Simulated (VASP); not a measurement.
A run of VASP 6.6.1 is set up as follows.

The input INCAR:

```
ALGO = Normal
EDIFF = 1E-6
ENCUT = 500
GGA = PS
GGA_COMPAT = F
ISIF = 2
ISMEAR = 0
LASPH = T
LCHARG = T
LELF = T
LREAL = F
LVHAR = T
LWAVE = F
NBANDS = 11
NELM = 120
PREC = Accurate
SIGMA = 0.1
```

File KPOINTS:

```
k-points
0
Gamma
  9 9 9
```

Contents of POSCAR:

```
Ba
1.0
    3.9024384421      0.1567087016     -0.1567087016
    0.1567087016      3.9024384421     -0.1567087016
   -0.1567087016     -0.1567087016      3.9024384421
Ba
1
Direct
    0.0000000000      0.0000000000      0.0000000000
```

Potentials or basis: VASP PAW PBE potentials, release 64 (Ba_sv).

The run is started by

```sh
$ cat potpaw_PBE.64/Ba_sv/POTCAR > POTCAR
$ mpirun -np 1 vasp_std > vasp.out
```

Q: Predict the pressure.

A: -0.2 GPa.

Stress tensor (GPa, compression positive):
```
-0.23  0.34 -0.34
 0.34 -0.23 -0.34
-0.34 -0.34 -0.23
```

Caveat: the cell differs from its parent crystal (strained); the PAW data sets were made with another functional, which shifts forces and pressure a little.

The PBEsol single point behind this needed 25 s (wall time) on one MPI rank of Intel Xeon 8481C. The host was shared with other jobs.
